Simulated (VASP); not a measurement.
A run of VASP 6.6.1:

File INCAR:

```
SYSTEM = HfZn15O16
PREC     = Accurate       ! precision mode
ENCUT    = 520            ! plane-wave cutoff, eV
EDIFF    = 1E-6           ! SCF threshold, eV
ISMEAR   = -1             ! smearing method
SIGMA    = 0.01           ! smearing width, eV
LREAL    = Auto         
LASPH    = .True.         ! aspherical terms in the spheres
NELM     = 120            ! most SCF steps
ALGO     = Normal         ! electronic algorithm
ISIF     = 2              ! what is computed and relaxed
LWAVE    = .False.        ! write WAVECAR
LCHARG   = .False.        ! write CHGCAR
GGA      = PE             ! functional
NELECT   = 285.0        
NBANDS   = 165            ! bands
GGA_COMPAT= .False.
```

File KPOINTS:

```
Automatic mesh
0
Gamma
  1 1 1
  0.25 0.25 0.25
```

POSCAR

```
HfZn15O16
1.0
    6.5598299493      0.0000000029      0.0000000000
   -3.2799149772      5.6809793792      0.0000000000
    0.0000000000      0.0000000000     10.5880969800
Zn O Hf
15 16 1
Direct
    0.3291511822      0.1635210400      0.2374008661
    0.1668438731      0.3371747156     -0.0009247317
    0.3228570520      0.1598109717      0.7575333560
    0.1734828497      0.3446407672      0.5054326973
    0.3342572697      0.6660587525      0.2473211555
    0.1659895477      0.8329240522     -0.0007028214
    0.3332378514      0.6658893351      0.7536931410
    0.1690193046      0.8317805105      0.5036876164
    0.8379116625      0.1626367530      0.2383092929
    0.6657540790      0.3336247935      0.0023128424
    0.8394594826      0.1591823630      0.7584620002
    0.8364408657      0.6705878343      0.2375404384
    0.6623308124      0.8321649923     -0.0005701219
    0.8383005752      0.6753458170      0.7574230778
    0.6569662162      0.8284068896      0.5050631595
    0.3348872540      0.1726772816      0.4368313212
    0.1682247733      0.3354600172      0.1899285970
    0.3345616391      0.1676931498      0.9430618991
    0.1662971169      0.3328316346      0.6917931253
    0.3321250416      0.6695192588      0.4385913972
    0.1675060621      0.8324778345      0.1902989176
    0.3324673451      0.6672730334      0.9410767839
    0.1655986801      0.8326159275      0.6893711523
    0.8358579021      0.1669873015      0.4413120032
    0.6675978588      0.3321646030      0.1967802409
    0.8319630947      0.1667463496      0.9437568283
    0.6664678631      0.3311761490      0.6844809856
    0.8276581653      0.6647109001      0.4372758852
    0.6651642812      0.8321610814      0.1902981089
    0.8314498765      0.6644842351      0.9430639330
    0.6662476646      0.8326568821      0.6914645468
    0.6666884748      0.3321373760      0.4975700118
```

Potentials or basis: VASP PAW PBE potentials, release 64 (Zn, O, Hf_pv).

The run is started by

```sh
$ cat potpaw_PBE.64/Zn/POTCAR potpaw_PBE.64/O/POTCAR potpaw_PBE.64/Hf_pv/POTCAR > POTCAR
$ mpirun -np 1 vasp_std > vasp.out
```

Hardware: 1 thread of Intel(R) Xeon(R) Platinum 8375C CPU @ 2.90GHz (Ice Lake), on a shared host.

Estimate the wall time of this run.

It took 16 min on 1 thread of Intel(R) Xeon(R) Platinum 8375C CPU @ 2.90GHz (Ice Lake) (shared host), peak memory 0.61 GiB. Counts: scf iterations 19, k points 6.
